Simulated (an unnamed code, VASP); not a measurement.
## CdS in VASP and in the unnamed code

The input INCAR:

```
SYSTEM = CdS
  PREC = Accurate
  ENCUT = 600
  EDIFF = 1E-7
  ISMEAR = 0
  SIGMA = 0.02
  LREAL = .False.
  LASPH = .True.
  NELM = 80
  ALGO = Normal
  ISIF = 3
  LWAVE = .False.
  LCHARG = .False.
  IBRION = 2
  NSW = 100
  EDIFFG = -0.002
```

Contents of KPOINTS:

```
Automatic mesh
0
Gamma
  8 8 8
  0 0 0
```

The input POSCAR:

```
CdS
1.0
    0.0000000000      2.9429534600      2.9429534600
    2.9429534600      0.0000000000      2.9429534600
    2.9429534600      2.9429534600      0.0000000000
Cd S
1 1
Direct
    0.0000000000      0.0000000000      0.0000000000
    0.7500000000      0.7500000000      0.7500000000
```

Input for the unnamed code:

```yaml
crystal:
  lattice:
    - [0.0, 2.94295346, 2.94295346]
    - [2.94295346, 0.0, 2.94295346]
    - [2.94295346, 2.94295346, 0.0]
  atoms:
    - { symbol: Cd, position: [0.0, 0.0, 0.0] }
    - { symbol: S, position: [0.75, 0.75, 0.75] }
basis:
  ecutwfc: 600.0
kpoints:
  mp_grid: { grid: [8, 8, 8] }
hamiltonian:
  xc: lda
  pseudopotentials: { kind: paw, paw: { folder: soft_1 } }
scf:
  occupations: { method: gaussian, width: 0.02 }
output:
  forces: true
  stress: true
  eigenvalues: true
relax:
  adjacent_minimum: "off"
  f_tol: 0.002
  max_steps: 80
  cell: { stress_tol: 0.02 }
```

Alike in both runs: task relaxation of cell and atoms; functional LDA; k mesh 8 × 8 × 8; occupations gaussian, width 0.02 eV; no spin polarisation.

|  | VASP | unnamed code |
| --- | --- | --- |
| version | VASP 6.6.1 | unnamed code |
| potentials or method | VASP PAW LDA potentials, release 64 (Cd, S), cutoff 600 eV | scalar-relativistic, plane waves, PAW |
| valence electrons in the cell | 18 | 26 |

|  | VASP | unnamed code | unnamed code less VASP |
| --- | --- | --- | --- |
| gap on the k mesh at the Fermi level, each at its own relaxed structure (eV) | 0.96 | 0.95 | -0.015 |
| relaxed volume (Å³/atom) | 24.03 | 23.85 | -0.176 |
| relaxed cell length with the largest relative difference (Å) | 4.081 | 4.071 | -0.0100 |

LDA's correlation is that of Perdew and Zunger in VASP and of Perdew and Wang (1992) in the unnamed code. VASP's potentials hold 18 valence electrons a cell and the unnamed code's 26, so a difference there can come from the potentials and not from the codes.

Time and hardware:

- unnamed code: 8.7 s of wall time on 2 threads of an AMD EPYC 7R43 (Zen 3), started by `dft run input.yaml --threads 2 --pin off --max-ram 6144MiB --backend cpu --events-out ev --progress --plain --runs-dir out`.

Each run was timed once on a shared host, so it is rough. The unnamed code's time covers its whole relaxation, of 5 steps. The unnamed code was a development build. These times show the scale of the cost.
